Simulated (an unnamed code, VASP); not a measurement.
One calculation of YSb5Se2, two programs

Contents of INCAR:

```
  ALGO = Normal
  EDIFF = 1E-6
  EDIFFG = -0.01
  ENCUT = 600
  GGA = PE
  IBRION = 2
  ISIF = 3
  ISMEAR = 0
  LASPH = T
  LCHARG = F
  LREAL = F
  LWAVE = F
  NELM = 100
  NSW = 100
  PREC = Accurate
  SIGMA = 0.1
```

The input KPOINTS:

```
k-points
0
Gamma
  6 6 8
```

File POSCAR:

```
YSb5Se2
1.0
    7.1355932572      0.0000000000      0.0000000000
   -3.5677966286      6.1796050318      0.0000000000
    0.0000000000      0.0000000000      5.7113276210
Y Sb Se
1 5 2
Direct
    0.0000000000      0.0000000000      0.5000000000
    0.2402625992      0.0000000000      0.0000000000
    0.0000000000      0.2402625992      0.0000000000
    0.7597374008      0.7597374008      0.0000000000
    0.3333333333      0.6666666667      0.5000000000
    0.6666666667      0.3333333333      0.5000000000
    0.3333333333      0.6666666667      0.0000000000
    0.6666666667      0.3333333333      0.0000000000
```

Input for the unnamed code:

```yaml
crystal:
  lattice:
    - [7.1355932572, 0.0, 0.0]
    - [-3.5677966286, 6.1796050318, 0.0]
    - [0.0, 0.0, 5.711327621]
  atoms:
    - { symbol: "Y", position: [0.0, 0.0, 0.5] }
    - { symbol: Sb, position: [0.2402625992, 0.0, 0.0] }
    - { symbol: Sb, position: [0.0, 0.2402625992, 0.0] }
    - { symbol: Sb, position: [0.7597374008, 0.7597374008, 0.0] }
    - { symbol: Sb, position: [0.3333333333, 0.6666666667, 0.5] }
    - { symbol: Sb, position: [0.6666666667, 0.3333333333, 0.5] }
    - { symbol: Se, position: [0.3333333333, 0.6666666667, 0.0] }
    - { symbol: Se, position: [0.6666666667, 0.3333333333, 0.0] }
basis:
  ecutwfc: 420
kpoints:
  mp_grid: { grid: [6, 6, 8] }
hamiltonian:
  xc: pbe
scf:
  occupations: { method: gaussian, width: 0.1 }
output:
  forces: true
  stress: true
  eigenvalues: true
relax:
  adjacent_minimum: "off"
  f_tol: 0.01
  max_steps: 80
  cell: { stress_tol: 0.05 }
```

Alike in both runs: task relaxation of cell and atoms; functional PBE; k mesh 6 × 6 × 8; occupations gaussian, width 0.1 eV; no spin polarisation.

|  | VASP | unnamed code |
| --- | --- | --- |
| version | VASP 6.6.1 | unnamed code |
| potentials or method | VASP PAW PBE potentials, release 64 (Y_sv, Sb, Se) | scalar-relativistic, plane waves, PAW |
| plane-wave cutoff (eV) | 600 | 420 |
| valence electrons in the cell | 48 | 118 |

|  | VASP | unnamed code | unnamed code less VASP |
| --- | --- | --- | --- |
| gap on the k mesh at the Fermi level, each at its own relaxed structure (eV) | none | none | - |
| relaxed volume (Å³/atom) | 31.55 | 31.57 | +0.016 |
| relaxed length of the cell vector where the two differ most in proportion (Å) | 5.634 | 5.635 | +0.0011 |

A gap of «none» marks a metal or a gap that the smearing closes. VASP's potentials hold 48 valence electrons a cell and the unnamed code's 118, so a difference there can come from the potentials and not from the codes.

Spin-orbit coupling is off throughout.

Cost of the runs:

|  | unnamed code | VASP |
| --- | --- | --- |
| wall time | 233 s | not given |
| run on | 1 thread | 1 core |
| processor | AMD EPYC 7B13 (Zen 3) | Intel Xeon 6975P-C (Granite Rapids) |
| launch command | `dft run input.yaml --threads 1 --pin off --max-ram 2560MiB --backend cpu --events-out ev --progress --plain --runs-dir out` | `mpirun -np 1 vasp_std > vasp.out` |

Each run was timed once on a host shared with other jobs, which can slow it. The unnamed code's time covers its whole relaxation, of 5 steps. The unnamed code was a development build. These times show the scale of the cost.
